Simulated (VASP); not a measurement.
Here is a VASP 6.6.1 calculation.

Contents of INCAR:

```
ALGO = Normal
EDIFF = 1E-6
ENCUT = 520
GGA = PS
ISIF = 2
ISMEAR = -1
ISPIN = 2
LASPH = T
LCHARG = F
LORBIT = 11
LREAL = Auto
LWAVE = F
MAGMOM = 0 0 0 0 0 0 0 0 0 0 0 0 0 0 0 0 1
NBANDS = 53
NELM = 150
PREC = Accurate
SIGMA = 0.05
```

KPOINTS

```
k-points
0
Gamma
  2 2 2
```

Contents of POSCAR:

```
Si16O
1.0
    0.0000000000      5.4300000000      5.4300000000
    5.4300000000      0.0000000000      5.4300000000
    5.4300000000      5.4300000000      0.0000000000
Si O
16 1
Direct
    0.0463947937     -0.0422083902      0.0123996734
    0.1300595515      0.1249987699      0.1268993595
   -0.0150496885     -0.0026796963      0.5025722429
    0.0727203226      0.1303179002      0.6552704530
    0.0161760820      0.4986854023     -0.0016556806
    0.1783745957      0.5870698073      0.1209404972
   -0.0002238893      0.5015962642      0.4958605517
    0.1249132716      0.6229466592      0.6244049959
    0.4997518339     -0.0033995423     -0.0011050215
    0.5780938533      0.1130128497      0.1686596859
    0.4448675000      0.0027281738      0.5398957360
    0.6094677914      0.1257937671      0.6252550680
    0.5503196755      0.4701343479     -0.0050622350
    0.6407026693      0.6209221457      0.1274376741
    0.4993933194      0.4997510223      0.5015258830
    0.6237176103      0.6283166680      0.6235441970
    0.8123100076      0.9366056511      0.1937381195
```

Potentials or basis: VASP PAW PBE potentials, release 64 (Si, O).

Launch:

```bash
$ cat potpaw_PBE.64/Si/POTCAR potpaw_PBE.64/O/POTCAR > POTCAR
$ mpirun -np 1 vasp_std > vasp.out
```

Problem. What does it give for the net moment?

Solution. 0.00 μB per cell.

Problem. What does it give for the pressure?

Solution. 2.5 GPa.

Problem. What does it give for the largest force?

Solution. 0.142 eV/Å.

Stress tensor (GPa, compression positive):
```
 2.71 -1.15 -1.06
-1.15  2.33  1.42
-1.06  1.42  2.35
```

Caveat: the k points lie up to 0.50 Å⁻¹ apart; the PAW data sets were made with another functional, which shifts forces and pressure a little.

Time and hardware: the PBEsol single point behind this (17 atoms in its input) took 18 min of wall time on one MPI rank of Intel Xeon 8259CL. The host was shared with other jobs, which can slow a run.
